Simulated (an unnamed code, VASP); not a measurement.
## LaScN2: VASP beside the unnamed code

```
Sc La N
1.0
     3.83362    0.00000    0.00000
    -1.91681    3.30810    0.00000
     0.00000    0.00000    5.71957
Sc La N
1 1 2
Cartesian
  0.0000 2.2043 -0.0223
  1.9168 1.1051 2.7232
  0.0000 2.2047 2.0159
  1.9168 1.1021 5.2924
```

Change from the starting cell: uniaxial_x strain +0.4%.

Alike in both runs: task single point; functional PBE; k mesh 12 × 12 × 4; occupations fermi-dirac, width 0.02 eV; no spin polarisation.

|  | VASP | unnamed code |
| --- | --- | --- |
| version | VASP 6.6.1 | unnamed code |
| potentials or method | VASP PAW PBE potentials, release 64 (Sc_sv, La, N_h) | plane waves, PAW |
| plane-wave cutoff (eV) | 910 | 420 |
| valence electrons in the cell | 32 | 32 |

The unnamed code gave:

```
gap on the k mesh at the Fermi level (eV) : 1.98
rms of the force components (eV/Å)        : 0.027
```

Task: What did VASP give for the same quantities?

Result: gap on the k mesh at the Fermi level (eV): 1.99; rms of the force components (eV/Å): 0.051.

Atom by atom the forces differ by 0.025 eV/Å (rms over components).

Spin-orbit coupling is off throughout. Noted on VASP's run: the cutoff is under 1.25 times that of the potentials, so the pressure is a little rough.

Run times:

- unnamed code: 16 s of wall time on 4 threads (processor not recorded), started by `dft run input.yaml --threads 4 --pin off --max-ram 3686MiB --backend cpu --events-out ev --progress --plain --runs-dir out`.

Each run was timed once on a host shared with other jobs, which can slow it. A time includes anything else that the run computed. The unnamed code was a development build. These times show the scale of the cost.
